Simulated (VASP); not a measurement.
Wanted: the native input for a VASP 6.6.1 run.

```yaml
Task: single point
Functional: PBEsol
Potentials_or_basis: VASP PAW PBE potentials, release 64 (Bi_d, As, Ge_d)
Cutoff: 500 eV
k_mesh: 4 × 4 × 4
Occupations: gaussian, width 0.05 eV
Spin: no spin polarisation
Dipole_correction: no
Further_INCAR_settings: ALGO = Normal; EDIFF = 1e-06; NBANDS = 39
```

The structure of Ge3BiAs lies in POSCAR:

```
Ge3BiAs
1.0
    5.4600000000      0.0000000000      0.0000000000
    0.0000000000      5.4600000000      0.0000000000
    0.0000000000      0.0000000000      5.4600000000
Bi As Ge
1 1 3
Direct
    0.0000000000      0.0000000000      0.0000000000
    0.5000000000      0.5000000000      0.5000000000
    0.5000000000      0.5000000000      0.0000000000
    0.5000000000      0.0000000000      0.5000000000
    0.0000000000      0.5000000000      0.5000000000
```

The input as run:

INCAR

```
ALGO = Normal
EDIFF = 1E-6
ENCUT = 500
GGA = PS
GGA_COMPAT = F
ISIF = 2
ISMEAR = 0
LASPH = T
LCHARG = F
LREAL = F
LWAVE = F
NBANDS = 39
NELM = 120
PREC = Accurate
SIGMA = 0.05
```

KPOINTS

```
k-points
0
Gamma
  4 4 4
```

Potentials or basis: VASP PAW PBE potentials, release 64 (Bi_d, As, Ge_d).

Launch:

```console
$ cat potpaw_PBE.64/Bi_d/POTCAR potpaw_PBE.64/As/POTCAR potpaw_PBE.64/Ge_d/POTCAR > POTCAR
$ mpirun -np 1 vasp_std > vasp.out
```

It gave:

- Pressure: -8.5 GPa
- Band gap on the k mesh: zero (bands 31 and 32 overlap by 0.61 eV)

Caveat: the cell stands under tension; the PAW data sets were made with another functional, which shifts forces and pressure a little; spin-orbit coupling is left out, which moves the levels of the heavy elements.

Run time: 35 s on 1 thread of Intel(R) Xeon(R) Platinum 8375C CPU @ 2.90GHz (Ice Lake), on a shared host, peak memory 0.26 GiB.
